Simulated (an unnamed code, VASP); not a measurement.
**One calculation of Na, two programs**

```
Na
1.0
     3.76134    0.00000    0.00000
     0.00000   10.00079    0.00000
     0.00000    0.00000   23.85587
Na
10
Direct
  0.50000 0.20249 0.31753
  0.00000 0.90478 0.37451
  0.50000 0.56470 0.37162
  0.00000 0.27460 0.43952
  0.50000 0.98676 0.50364
  0.00000 0.66187 0.49636
  0.50000 0.37403 0.56048
  0.00000 0.08393 0.62838
  0.50000 0.74385 0.62549
  0.00000 0.44613 0.68247
```

Alike in both runs: functional PBE; k mesh 9 × 4 × 1; occupations gaussian, width 0.1 eV; no spin polarisation.

The unnamed code relaxed the structure, and its values are those at the end. VASP's run is a single point on that final structure, the one shown.

```csv
,VASP,unnamed code
version,VASP 6.6.1,unnamed code
potentials or method,"VASP PAW PBE potentials, release 64 (Na_pv), cutoff 520 eV","scalar-relativistic, plane waves, PAW"
valence electrons in the cell,70,90
```

```tsv
	VASP	unnamed code	unnamed code less VASP
gap on the k mesh at the Fermi level (eV)	none	none	-
rms of the force components (eV/Å)	0.008	0.008	-0.0002
```

A gap of «none» marks a metal or a gap that the smearing closes. The functional is the same, so the differences come from potentials, cutoffs and numerics. VASP's potentials hold 70 valence electrons a cell and the unnamed code's 90, so a difference there can come from the potentials and not from the codes. The unnamed code's warnings: xc potential rough in thin density.

How long it took:

- unnamed code: 15 min of wall time on 1 thread (processor not recorded), started by `dft run input.yaml --threads 1 --pin off --max-ram 3072MiB --backend cpu --events-out ev --progress --plain --runs-dir out`.

Each run was timed once on a shared host, so it is rough. The unnamed code's time covers its whole relaxation, of 13 steps. The unnamed code was a development build. These times show the scale of the cost.
